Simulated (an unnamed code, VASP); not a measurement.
# One calculation of BeTe6, two programs

```
CELL_PARAMETERS angstrom
6.56696 0.00000 0.00000
0.00000 6.56696 0.00000
0.00000 0.00000 4.80147
ATOMIC_POSITIONS crystal
Be 0.50000 0.50000 0.00000
Te 0.74077 0.74077 0.59900
Te 0.25923 0.25923 0.59900
Te 0.74077 0.25923 0.40100
Te 0.25923 0.74077 0.40100
Te 0.50000 0.00000 0.00000
Te 0.00000 0.50000 0.00000
```

Alike in both runs: task relaxation of cell and atoms; functional PBE; k mesh 3 × 3 × 4; occupations gaussian, width 0.2 eV; no spin polarisation.

```csv
,VASP,unnamed code
version,VASP 6.6.1,unnamed code
potentials or method,"VASP PAW PBE potentials, release 64 (Be, Te), cutoff 600 eV","scalar-relativistic, plane waves, PAW"
valence electrons in the cell,38,98
```

|  | VASP | unnamed code | unnamed code less VASP |
| --- | --- | --- | --- |
| gap on the k mesh at the Fermi level, each at its own relaxed structure (eV) | none | none | - |
| relaxed volume (Å³/atom) | 36.58 | 37.16 | +0.574 |
| relaxed cell length with the largest relative difference (Å) | 4.571 | 4.675 | +0.1044 |

A gap of «none» marks a metal or a gap that the smearing closes. VASP's potentials hold 38 valence electrons a cell and the unnamed code's 98, so a difference there can come from the potentials and not from the codes.

Spin-orbit coupling is off throughout. Noted on VASP's run: the volume moved by over 15 %.

Time and hardware:

- unnamed code: 93 s of wall time on 1 thread of an Arm Neoverse V2, started by `dft run input.yaml --threads 1 --pin off --max-ram 2560MiB --backend cpu --events-out ev --progress --plain --runs-dir out`.

Each time is that of a single run on a host shared with other jobs, which can slow it. The unnamed code's time covers its whole relaxation, of 7 steps. The unnamed code was a development build. These times show the scale of the cost.
